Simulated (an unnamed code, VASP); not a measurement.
## C in VASP and in the unnamed code

```
C
1.0
     1.21788   -2.14730    0.00000
     1.21788    2.14730    0.00000
     0.00000    0.00000   12.02683
C
4
Direct
  0.95461 0.04539 0.76446
  0.04539 0.95461 0.26446
  0.71097 0.28903 0.73554
  0.28903 0.71097 0.23554
```

Alike in both runs: task single point; functional PBE; k mesh 8 × 8 × 2; occupations gaussian, width 0.1 eV; no spin polarisation.

```csv
,VASP,unnamed code
version,VASP 6.6.1,unnamed code
potentials or method,"VASP PAW PBE potentials, release 64 (C)","scalar-relativistic, plane waves, PAW"
plane-wave cutoff (eV),520,420
valence electrons in the cell,16,16
```

The unnamed code gave:

| Quantity | Value |
| --- | --- |
| gap on the k mesh at the Fermi level (eV) | none |
| rms of the force components (eV/Å) | 16.182 |

Question: Estimate VASP's values.

Answer: gap on the k mesh at the Fermi level (eV): none; rms of the force components (eV/Å): 16.435.

Atom by atom the forces differ by 0.260 eV/Å (rms over components). A gap of «none» marks a metal or a gap that the smearing closes.

The k mesh is coarse, so the values compare programs but aren't converged.

How long it took:

- unnamed code: 2.7 s of wall time on 1 thread of an Intel Xeon at 2.7 GHz, started by `dft run input.yaml --threads 1 --pin off --max-ram 2560MiB --backend cpu --events-out ev --progress --plain --runs-dir out`.

Each time is that of a single run on a shared host, so it is rough. A run may also have computed things that aren't shown. The unnamed code was a development build. These times show the scale of the cost.
